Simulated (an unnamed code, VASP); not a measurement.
**One calculation of NaCdCl3, two programs**

The input POSCAR:

```
NaCdCl3
1.0
    5.1673050428      0.0000000000      0.0000000000
    0.0000000000      5.1673050428      0.0000000000
    0.0000000000      0.0000000000      5.1673050428
Na Cd Cl
1 1 3
Direct
    0.0000000000      0.0000000000      0.0000000000
    0.5000000000      0.5000000000      0.5000000000
    0.5000000000      0.5000000000      0.0000000000
    0.5000000000      0.0000000000      0.5000000000
    0.0000000000      0.5000000000      0.5000000000
```

INCAR.step1

```
SYSTEM = NaCdCl3
PREC = Accurate
ENCUT = 520
ISMEAR = 0
SIGMA = 0.01
LREAL = .False.
LASPH = .True.
NELM = 100
NBANDS = 28
GGA = PE
ALGO = Normal
EDIFF = 1E-4
LWAVE = .True.
LCHARG = .False.
```

Contents of INCAR.step2:

```
SYSTEM = NaCdCl3
PREC = Accurate
ENCUT = 520
EDIFF = 1E-6
ISMEAR = 0
SIGMA = 0.01
LREAL = .False.
LASPH = .True.
NELM = 100
ALGO = Normal
ISIF = 2
LWAVE = .False.
LCHARG = .False.
METAGGA = R2SCAN
LMIXTAU = .True.
NBANDS = 28
ISTART = 1
```

The input KPOINTS:

```
Automatic mesh
0
Gamma
  6 6 6
  0 0 0
```

Input for the unnamed code:

```yaml
crystal:
  lattice:
    - [5.1673050428, 0.0, 0.0]
    - [0.0, 5.1673050428, 0.0]
    - [0.0, 0.0, 5.1673050428]
  atoms:
    - { symbol: Na, position: [0.0, 0.0, 0.0] }
    - { symbol: Cd, position: [0.5, 0.5, 0.5] }
    - { symbol: Cl, position: [0.5, 0.5, 0.0] }
    - { symbol: Cl, position: [0.5, 0.0, 0.5] }
    - { symbol: Cl, position: [0.0, 0.5, 0.5] }
kpoints:
  mp_grid: { grid: [6, 6, 6] }
  band_path:
    path: [[0.0, 0.0, 0.0], [0.0, 0.5, 0.0], [0.5, 0.5, 0.0], [0.5, 0.5, 0.5]]
    npoints: 1
hamiltonian:
  xc: r2scan
scf:
  occupations: { method: fixed }
  n_extra_bands: 5
output:
  forces: true
  stress: true
  eigenvalues: true
  write_density: true
  write_potential: true
  elf: true
  volumetric_format: npy
```

Alike in both runs: task single point; functional r2SCAN; k mesh 6 × 6 × 6; no spin polarisation.

```csv
,VASP,unnamed code
version,VASP 6.6.1,unnamed code
potentials or method,"VASP PAW PBE potentials, release 64 (Na_pv, Cd, Cl)","plane waves, PAW"
plane-wave cutoff (eV),520,500
occupations,"gaussian, width 0.01 eV",fixed
valence electrons in the cell,40,50
```

|  | VASP | unnamed code | unnamed code less VASP |
| --- | --- | --- | --- |
| gap on the k mesh at the Fermi level (eV) | 2.58 | 2.60 | +0.023 |
| pressure (GPa) | 0.1 | 0.0 | -0.13 |

VASP's potentials were made for PBE, not for r2SCAN. VASP's potentials hold 40 valence electrons a cell and the unnamed code's 50, so a difference there can come from the potentials and not from the codes.

Cost of the runs:

|  | unnamed code | VASP |
| --- | --- | --- |
| wall time | 7.5 s | not given |
| run on | 2 threads | 1 core |
| processor | not recorded | AMD EPYC 9R45 (Zen 5) |
| launch command | `dft run input.yaml --threads 2 --pin off --max-ram 2211MiB --backend cpu --events-out ev --progress --plain --runs-dir out` | `mpirun -np 1 vasp_std > vasp.out` |

Each time is that of a single run on a shared host, so it is rough. A time includes anything else that the run computed. The unnamed code was a development build. These times show the scale of the cost.
